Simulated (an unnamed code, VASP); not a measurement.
**Lu2Hg: VASP beside the unnamed code**

Contents of POSCAR:

```
Lu2Hg
1.0
    1.1828840000     -3.6373070000      0.0000000000
    0.0000000000      2.0109940000     -3.2534810000
    6.1837020000      0.0000000000      0.0000000000
Hg Lu
1 2
Direct
    0.0000000000      0.0000000000      0.0000000000
    0.5000000000      0.7500000000      0.7500000000
    0.5000000000      0.2500000000      0.2500000000
```

Contents of INCAR.step1:

```
PREC = Accurate
ENCUT = 660
ISMEAR = -1
SIGMA = 0.1
LREAL = False
LASPH = True
NELM = 120
NBANDS = 38
GGA = PE
ALGO = Normal
EDIFF = 1E-5
LWAVE = True
LCHARG = False
GGA_COMPAT = False
```

INCAR.step2

```
PREC = Accurate
ENCUT = 660
EDIFF = 1E-6
ISMEAR = -1
SIGMA = 0.1
LREAL = False
LASPH = True
NELM = 120
ALGO = Normal
ISIF = 2
LWAVE = False
LCHARG = True
METAGGA = R2SCAN
LMIXTAU = True
LELF = True
LVHAR = True
NBANDS = 38
ISTART = 1
GGA_COMPAT = False
```

Contents of KPOINTS:

```
Automatic mesh
0
Gamma
  6 6 6
```

Input for the unnamed code:

```yaml
crystal:
  lattice:
    - [1.182884, -3.637307, 0.0]
    - [0.0, 2.010994, -3.253481]
    - [6.183702, 0.0, 0.0]
  atoms:
    - { symbol: Hg, position: [0.0, 0.0, 0.0] }
    - { symbol: Lu, position: [0.5, 0.75, 0.75] }
    - { symbol: Lu, position: [0.5, 0.25, 0.25] }
  symmetry: { tolerance: 0.0003 }
kpoints:
  mp_grid: { grid: [6, 6, 6], shift: [0, 0, 0] }
magnetization:
  spin_polarized: false
scf:
  occupations: { method: fermi_dirac }
hamiltonian:
  pseudopotentials: { kind: paw }
  xc: r2scan
basis:
  ecutwfc: 500
output:
  forces: true
  stress: true
  eigenvalues: true
```

Alike in both runs: task single point; functional r2SCAN; k mesh 6 × 6 × 6; no spin polarisation.

|  | VASP | unnamed code |
| --- | --- | --- |
| version | VASP 6.6.1 | unnamed code |
| potentials or method | VASP PAW PBE potentials, release 64 (Hg, Lu) | PAW plane waves |
| plane-wave cutoff (eV) | 660 | 500 |
| occupations | fermi-dirac, width 0.1 eV | fermi-dirac |
| valence electrons in the cell | 62 | 70 |

```csv
,VASP,unnamed code,unnamed code less VASP
gap on the k mesh at the Fermi level (eV),none,none,-
pressure (GPa),26.1,24.9,-1.28
"traceless stress, the component that is largest in VASP (GPa)",-0.81,-0.72,+0.089
rms of the force components (eV/Å),1.945,1.884,-0.0613
```

VASP's potentials were made for PBE, not for r2SCAN. Atom by atom the forces differ by 0.061 eV/Å (rms over components). A gap of «none» marks a metal or a gap that the smearing closes. VASP's potentials hold 62 valence electrons a cell and the unnamed code's 70, so a difference there can come from the potentials and not from the codes. The unnamed code's warnings: structure snapped to symmetry.

Spin-orbit coupling is off throughout.

How long it took:

|  | VASP | unnamed code |
| --- | --- | --- |
| wall time | not given | 8.9 s |
| run on | 1 core | 1 thread |
| processor | Intel Xeon 8259CL | Intel Xeon 6975P-C (Granite Rapids) |
| launch command | `mpirun -np 1 vasp_std > vasp.out` | `dft run input.yaml --threads 1 --pin off --max-ram 2560MiB --backend cpu --events-out ev --progress --plain --runs-dir out` |

Each run was timed once on a shared host, so it is rough. A time includes anything else that the run computed. The unnamed code was a development build.
